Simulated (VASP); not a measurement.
# ZnW (Fm-3m) in VASP: single point with r2SCAN

Aim: the single point of ZnW with r2SCAN.

Everything below comes from runs of VASP 6.6.1. Logs are shortened: lines on timing, memory, paths and dates and some standing lists are left out, and cuts for length are marked.

**1. The cell of the first run**

Symmetry: Fm-3m, No. 225, cubic system. The conventional cell has a = 4.602 Å, b = 4.602 Å, c = 4.602 Å, α = 90.00°, β = 90.00°, γ = 90.00°. Within 3.0 Å of Zn (site symmetry m-3m) lie 6 W at 2.30 Å. W (site symmetry m-3m) has 6 Zn at 2.30 Å within 3.0 Å.

**2. Single point, r2SCAN**

POSCAR reads:

```
ZnW
1.0
    0.0000000000      2.3011537700      2.3011537700
    2.3011537700      0.0000000000      2.3011537700
    2.3011537700      2.3011537700      0.0000000000
Zn W
1 1
Direct
    0.0000000000      0.0000000000      0.0000000000
    0.5000000000      0.5000000000      0.5000000000
```

INCAR.step1 reads:

```
SYSTEM = ZnW
PREC = Accurate
ENCUT = 550
ISMEAR = 1
SIGMA = 0.1146
LREAL = .False.
LASPH = .True.
NELM = 120
NBANDS = 20
GGA = PE
ALGO = Normal
EDIFF = 1E-5
LWAVE = .True.
LCHARG = .False.
GGA_COMPAT = .False.
```

INCAR.step2 reads:

```
SYSTEM = ZnW
PREC = Accurate
ENCUT = 550
EDIFF = 1E-6
ISMEAR = 1
SIGMA = 0.1146
LREAL = .False.
LASPH = .True.
NELM = 120
ALGO = Normal
ISIF = 2
LWAVE = .False.
LCHARG = .True.
METAGGA = R2SCAN
LMIXTAU = .True.
LELF = .True.
LVHAR = .True.
NBANDS = 20
ISTART = 1
GGA_COMPAT = .False.
```

KPOINTS reads:

```
Automatic mesh
0
Gamma
  10 10 10
  0 0 0
```

Potentials or basis: VASP PAW PBE potentials, release 64 (Zn, W_sv).

Launch:

```bash
cat potpaw_PBE.64/Zn/POTCAR potpaw_PBE.64/W_sv/POTCAR > POTCAR
cp INCAR.step1 INCAR
mpirun -np 1 vasp_std > vasp.out
cp INCAR.step2 INCAR
mpirun -np 1 vasp_std > vasp.out
```

OUTCAR:

```text
SYSTEM = ZnW
   PREC = Accurate
   ENCUT = 550
   EDIFF = 1E-6
   ISMEAR = 1
   LREAL = .False.
   LASPH = .True.
   NELM = 120
   ISIF = 2
   METAGGA = R2SCAN
   ISTART = 1

 ion  position               nearest neighbor table
   1  0.000  0.000  0.000-   2 2.30   2 2.30   2 2.30   2 2.30   2 2.30   2 2.30
   2  0.500  0.500  0.500-   1 2.30   1 2.30   1 2.30   1 2.30   1 2.30   1 2.30

  LATTYP: Found a face centered cubic cell.
 ALAT       =     4.6023075400

  Lattice vectors:

 A1 = (   0.0000000000,   2.3011537700,   2.3011537700)
 A2 = (   2.3011537700,   0.0000000000,   2.3011537700)
 A3 = (   2.3011537700,   2.3011537700,   0.0000000000)

Analysis of symmetry for initial positions (statically):
=====================================================================
 Subroutine PRICEL returns:
 Original cell was already a primitive cell.

 Routine SETGRP: Setting up the symmetry group for a
 face centered cubic supercell.

 Subroutine GETGRP returns: Found 48 space group operations
 (whereof 48 operations were pure point group operations)
 out of a pool of 48 trial point group operations.

The static configuration has the point symmetry O_h .

Analysis of symmetry for dynamics (positions and initial velocities):
=====================================================================
 Subroutine PRICEL returns:
 Original cell was already a primitive cell.

 Routine SETGRP: Setting up the symmetry group for a
 face centered cubic supercell.

 Subroutine GETGRP returns: Found 48 space group operations
 (whereof 48 operations were pure point group operations)
 out of a pool of 48 trial point group operations.

The dynamic configuration has the point symmetry O_h .

 Subroutine INISYM returns: Found 48 space group operations
 (whereof 48 operations are pure point group operations),
 and found     1 'primitive' translations

----------------------------------------------------------------------------------------

                                     Primitive cell

  volume of cell :      24.3706

  direct lattice vectors                    reciprocal lattice vectors
     0.000000000  2.301153770  2.301153770    -0.217282307  0.217282307  0.217282307
     2.301153770  0.000000000  2.301153770     0.217282307 -0.217282307  0.217282307
     2.301153770  2.301153770  0.000000000     0.217282307  0.217282307 -0.217282307

  length of vectors
     3.254322871  3.254322871  3.254322871     0.376343995  0.376343995  0.376343995

  position of ions in fractional coordinates (direct lattice)
     0.000000000  0.000000000  0.000000000
     0.500000000  0.500000000  0.500000000

  ion indices of the primitive-cell ions
   primitive index   ion index
                 1           1
                 2           2

----------------------------------------------------------------------------------------

 KPOINTS: Automatic mesh

Automatic generation of k-mesh.
 Grid dimensions read from file:
 generate k-points for:   10   10   10

 Generating k-lattice:

  Cartesian coordinates                     Fractional coordinates (reciprocal lattice)
    -0.021728231  0.021728231  0.021728231     0.100000000  0.000000000  0.000000000
     0.021728231 -0.021728231  0.021728231     0.000000000  0.100000000  0.000000000
     0.021728231  0.021728231 -0.021728231     0.000000000  0.000000000  0.100000000

  Length of vectors
     0.037634400  0.037634400  0.037634400

  Shift w.r.t. Gamma in fractional coordinates (k-lattice)
     0.000000000  0.000000000  0.000000000

 Subroutine IBZKPT returns following result:
 ===========================================

 Found     47 irreducible k-points:

 Following reciprocal coordinates:
            Coordinates               Weight
  0.000000  0.000000  0.000000      1.000000
  0.100000  0.000000  0.000000      8.000000
  0.200000  0.000000  0.000000      8.000000
  0.300000  0.000000  0.000000      8.000000
  0.400000  0.000000  0.000000      8.000000
  0.500000  0.000000  0.000000      4.000000
[... 16 lines left out ...]
  0.300000  0.300000  0.000000      6.000000
  0.400000  0.300000  0.000000     24.000000
 [... further k-points ...]
   k-points           NKPTS =     47   k-points in BZ     NKDIM =     47   number of bands    NBANDS=     20
   number of dos      NEDOS =    301   number of ions     NIONS =      2
   total plane-waves  NPLWV =  21952
   dimension x,y,z NGX =    28 NGY =   28 NGZ =   28
   dimension x,y,z NGXF=    56 NGYF=   56 NGZF=   56
   ions per type =               1   1
   NGX,Y,Z   is equivalent  to a cutoff of  14.30, 14.30, 14.30 a.u.
   NGXF,Y,Z  is equivalent  to a cutoff of  28.61, 28.61, 28.61 a.u.
 SYSTEM =  ZnW
   PREC   = accura    normal or accurate (medium, high low for compatibility)
   ISTART =      1    job   : 0-new  1-cont  2-samecut
   ICHARG =      0    charge: 1-file 2-atom 10-const
   ISPIN  =      1    spin polarized calculation?
   LNONCOLLINEAR =      F non collinear calculations
   LSORBIT =      F    spin-orbit coupling
   LASPH  =      T    aspherical Exc in radial PAW
   ENCUT  =  550.0 eV  40.42 Ry    6.36 a.u.   6.22  6.22  6.22*2*pi/ulx,y,z
   NELM   =    120;   NELMIN=  2; NELMDL=  0     # of ELM steps
   EDIFF  = 0.1E-05   stopping-criterion for ELM
   LREAL  =      F    real-space projection
   EDIFFG = 0.1E-04   stopping-criterion for IOM
   NSW    =      0    number of steps for IOM
   IBRION =     -1    ionic relax: 0-MD 1-quasi-New 2-CG
   NFREE  =      0    steps in history (QN), initial steepest desc. (CG)
   ISIF   =      2    stress and relaxation
   ISYM   =      2    0-nonsym 1-usesym 2-fastsym
   POTIM  = 0.5000    time-step for ionic-motion
   TEBEG  =    0.0;   TEEND  =   0.0 temperature during run
   PSTRESS=    0.0 pullay stress
   NELECT =      26.0000    total number of electrons
   NUPDOWN=      -1.0000    fix difference up-down
   EMIN   =  10.00;   EMAX   =-10.00  energy-range for DOS
   EFERMI =   0.00;   METHOD = LEGACY
   ISMEAR =     1;   SIGMA  =   0.11  broadening in eV -4-tet -1-fermi 0-gaus
   EFERMI_NEDOS =   21; number of points for ismear=-14 and -15
   IALGO  =     38    algorithm
   IMIX   =      4    mixing-type and parameters
     AMIX     =   0.40;   BMIX     =  1.00
     AMIX_MAG =   1.60;   BMIX_MAG =  1.00
  volume/ion in A,a.u.               =      12.19        82.23
  Fermi-wavevector in a.u.,A,eV,Ry     =   1.672799  3.161131 38.072570  2.798255
  Thomas-Fermi vector in A             =   2.757882
   LORBIT       =      0    0 simple, 1 ext, 2 COOP (PROOUT), +10 PAW based schemes
   METAGGA = R2SCAN    functional components
   LHFCALC =     F    Hartree Fock is set to
   AEXX    =    0.0000 exact exchange contribution
   IVDW    =     0    specifies the selected vdW correction
   LEPSILON=     F    determine dielectric tensor
   LRPA    =     F    only Hartree local field effects (RPA)
 non-spin polarized calculation
 Methfessel and Paxton  Order N= 1 SIGMA  =   0.11
  energy-cutoff  :      550.00
  volume of cell :       24.37
 maximum number of plane-waves:       728
 NGX is ok and might be reduce to    28

 number of electron      26.0000004 magnetization

 Free energy of the ion-electron system (eV)
  ---------------------------------------------------
  ext. energy  EPLUGINS =         0.00000000
  ---------------------------------------------------
  free energy    TOTEN  =       -56.19299955 eV

  energy without entropy =      -56.19305054  energy(sigma->0) =      -56.19301655

 E-fermi :   9.8023     XC(G=0): -15.4241

 val. band max:        9.7994762714   @ k =   0.3000   0.3000   0.0000
 cond. band min:       9.8450810934   @ k =   0.4000   0.3000   0.0000
 fundamental gap:      0.0456048220
 Fermi energy:         9.8023008918

 k-point     1 :       0.0000    0.0000    0.0000
  band No.  band energies     occupation
      1     -66.2021      2.00000
      2     -29.7767      2.00000
      3     -29.7767      2.00000
      4     -29.7767      2.00000
      5      -2.1750      2.00000
      6       0.0695      2.00000
[... 12 lines left out ...]
     19      19.2809      0.00000
     20      30.6946      0.00000

 k-point     2 :       0.1000    0.0000    0.0000
  band No.  band energies     occupation
      1     -66.1998      2.00000
      2     -29.8166      2.00000
      3     -29.7842      2.00000
      4     -29.7842      2.00000
      5      -1.8623      2.00000
      6       0.1535      2.00000
[... 12 lines left out ...]
     19      19.9774      0.00000
     20      29.4653      0.00000

 k-point     3 :       0.2000    0.0000    0.0000
  band No.  band energies     occupation
      1     -66.1937      2.00000
      2     -29.9198      2.00000
      3     -29.8037      2.00000
      4     -29.8037      2.00000
      5      -0.9741      2.00000
      6       0.3882      2.00000
[... 12 lines left out ...]
     19      21.9297      0.00000
     20      26.5660      0.00000

 k-point     4 :       0.3000    0.0000    0.0000
  band No.  band energies     occupation
      1     -66.1863      2.00000
      2     -30.0449      2.00000
      3     -29.8276      2.00000
      4     -29.8276      2.00000
      5       0.3074      2.00000
      6       0.6414      2.00000
[... 12 lines left out ...]
     19      23.9903      0.00000
     20      26.2039      0.00000

 k-point     5 :       0.4000    0.0000    0.0000
  band No.  band energies     occupation
      1     -66.1802      2.00000
      2     -30.1442      2.00000
      3     -29.8469      2.00000
      4     -29.8469      2.00000
      5       0.7125      2.00000
      6       0.9784      2.00000
[... 12 lines left out ...]
     19      23.4500      0.00000
     20      27.0740      0.00000

 k-point     6 :       0.5000    0.0000    0.0000
  band No.  band energies     occupation
      1     -66.1779      2.00000
      2     -30.1817      2.00000
      3     -29.8543      2.00000
      4     -29.8543      2.00000
      5       0.7686      2.00000
      6       1.0671      2.00000
[... 12 lines left out ...]
     19      22.8090      0.00000
     20      28.0166      0.00000

 k-point     7 :       0.1000    0.1000    0.0000
  band No.  band energies     occupation
      1     -66.1990      2.00000
      2     -29.8209      2.00000
      3     -29.7907      2.00000
      4     -29.7907      2.00000
      5      -1.7725      2.00000
      6       0.1061      2.00000
[... 12 lines left out ...]
     19      20.0898      0.00000
     20      30.0772      0.00000
[... 277 lines left out ...]
 k-point    20 :      -0.4000    0.2000    0.0000
  band No.  band energies     occupation
      1     -66.1754      2.00000
      2     -30.1259      2.00000
      3     -29.9382      2.00000
      4     -29.8711      2.00000
      5       0.6954      2.00000
      6       0.7808      2.00000
[... 12 lines left out ...]
     19      21.8660      0.00000
     20      27.5705      0.00000

 k-point    21 :      -0.3000    0.2000    0.0000
  band No.  band energies     occupation
      1     -66.1785      2.00000
      2     -30.0893      2.00000
      3     -29.9268      2.00000
      4     -29.8538      2.00000
      5       0.4470      2.00000
      6       0.6934      2.00000
[... 12 lines left out ...]
     19      23.6693      0.00000
     20      25.1392      0.00000

 k-point    22 :      -0.2000    0.2000    0.0000
  band No.  band energies     occupation
      1     -66.1840      2.00000
      2     -30.0314      2.00000
      3     -29.8861      2.00000
      4     -29.8312      2.00000
      5       0.0955      2.00000
      6       0.5536      2.00000
[... 12 lines left out ...]
     19      23.1455      0.00000
     20      25.4547      0.00000

 k-point    23 :       0.3000    0.3000    0.0000
  band No.  band energies     occupation
      1     -66.1820      2.00000
      2     -30.0363      2.00000
      3     -29.8708      2.00000
      4     -29.8708      2.00000
      5      -0.0508      2.00000
      6       0.0102      2.00000
[... 12 lines left out ...]
     19      23.3587      0.00000
     20      24.6631      0.00000

 k-point    24 :       0.4000    0.3000    0.0000
  band No.  band energies     occupation
      1     -66.1777      2.00000
      2     -30.0810      2.00000
      3     -29.9012      2.00000
      4     -29.8888      2.00000
      5      -0.0740      2.00000
      6       0.3784      2.00000
[... 12 lines left out ...]
     19      24.3864      0.00000
     20      25.7796      0.00000

 [... further k-points ...]

------------------------ aborting loop because EDIFF is reached ----------------------------------------

  FORCE on cell =-STRESS in cart. coord.  units (eV):
  Direction    XX          YY          ZZ          XY          YZ          ZX
  --------------------------------------------------------------------------------------
  -------------------------------------------------------------------------------------
  Total       13.6940913     13.6940913     13.6940913     -0.0000000      0.0000000      0.0000000
  in kB      900.2785133    900.2785133    900.2785133     -0.0000000      0.0000000      0.0000000
  external PRESSURE =     900.2785133 kB  Pullay stress =       0.0000000 kB

 VOLUME and BASIS-vectors are now :
 -----------------------------------------------------------------------------
  energy-cutoff  :      550.00
  volume of cell :       24.37
      direct lattice vectors                 reciprocal lattice vectors
     0.000000000  2.301153770  2.301153770    -0.217282307  0.217282307  0.217282307
     2.301153770  0.000000000  2.301153770     0.217282307 -0.217282307  0.217282307
     2.301153770  2.301153770  0.000000000     0.217282307  0.217282307 -0.217282307

 POSITION                                       TOTAL-FORCE (eV/Angst)
 -----------------------------------------------------------------------------------
      0.00000      0.00000      0.00000         0.000000      0.000000     -0.000000
      2.30115      2.30115      2.30115        -0.000000     -0.000000      0.000000
 -----------------------------------------------------------------------------------
    total drift:                                0.000000      0.000000      0.000000

  FREE ENERGIE OF THE ION-ELECTRON SYSTEM (eV)
  ---------------------------------------------------
  free  energy   TOTEN  =       -56.1929995492 eV

  energy  without entropy=      -56.1930505438  energy(sigma->0) =      -56.19301655
```

It took 2.2 min on 1 thread of Intel Xeon 8481C, shared host; peak memory 0.18 GiB.

Results:

```
Free energy            : -56.1930 eV
Pressure               : 90.0 GPa
Band gap on the k mesh : zero (bands 13 and 14 overlap by 3.19 eV)
```

Caveat: the cell stands under pressure; the PAW data sets were made with another functional, which shifts forces and pressure a little; spin-orbit coupling is left out, which moves the levels of the heavy elements.

The gap in the log of VASP goes by the Fermi energy; the results here count the filled bands.